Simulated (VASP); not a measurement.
Runs of VASP 6.6.1 on Mo. The structure is that of space group Im-3m (No. 229), or close to it. The cells are those of the table. 

```csv
level,U,cell,cutoff (eV),gap on the mesh (eV),pressure (GPa)
PBEsol,-,"a = 2.621 Å, angles 110.9, 110.9, 106.7°, 1 atom",520,none,(a)
PBEsol,-,"a = 2.778 Å, angles 109.5°, 1 atom",520,none,(b)
PBEsol,-,"a = 2.575 Å, angles 109.5°, 1 atom",520,none,60.1
PBEsol,-,"a = 2.642 Å, angles 109.5°, 1 atom",520,none,25.7
PBEsol,-,"a = 2.846 Å, angles 109.5°, 1 atom",520,none,-29.6
PBEsol+U,Mo d U = 6.0 eV,"a = 2.733 Å, angles 108.1, 108.1, 112.1°, 1 atom",500,none,9.1
PBEsol,-,"a = 2.597 Å, angles 110.2, 110.2, 108.1°, 1 atom",520,none,47.7
PBEsol,-,"a = 2.620 Å, angles 108.8, 108.8, 110.9°, 1 atom",520,none,36.3
```

Alike in all rows: task single point; potentials or basis VASP PAW PBE potentials, release 64 (Mo_sv); no spin polarisation; k mesh 26 × 26 × 26; smearing gaussian 0.15 eV.

Problem. Fill in the values left out.

Solution. (a) 36.8; (b) -17.3.

Caveats: the PAW data sets were made with another functional, which shifts forces and pressure a little; the cell stands under tension (at least some runs); the cell stands under pressure (at least some runs); the stress differs along the axes, from 24 to 43 GPa (at least some runs); the stress differs along the axes, from 3 to 21 GPa (at least some runs); U without spin polarisation on a metal has little footing (at least some runs); the U is typed as a test and isn't derived for this compound (at least some runs).

A k mesh can miss the band edges, and the runs leave out spin-orbit coupling on Mo.

A gap of «none» marks levels without a gap at the run's occupations.

Wall-clock times: PBEsol single point (7 runs), 1.9 to 6.8 min each on one MPI rank of Intel Xeon 8259CL; PBEsol+U single point, 4.9 min on one MPI rank of virtual AMD Turin. Launch command: `mpirun -np 1 vasp_std > vasp.out`. Each time covers all that its run computed. The hosts were shared with other jobs.
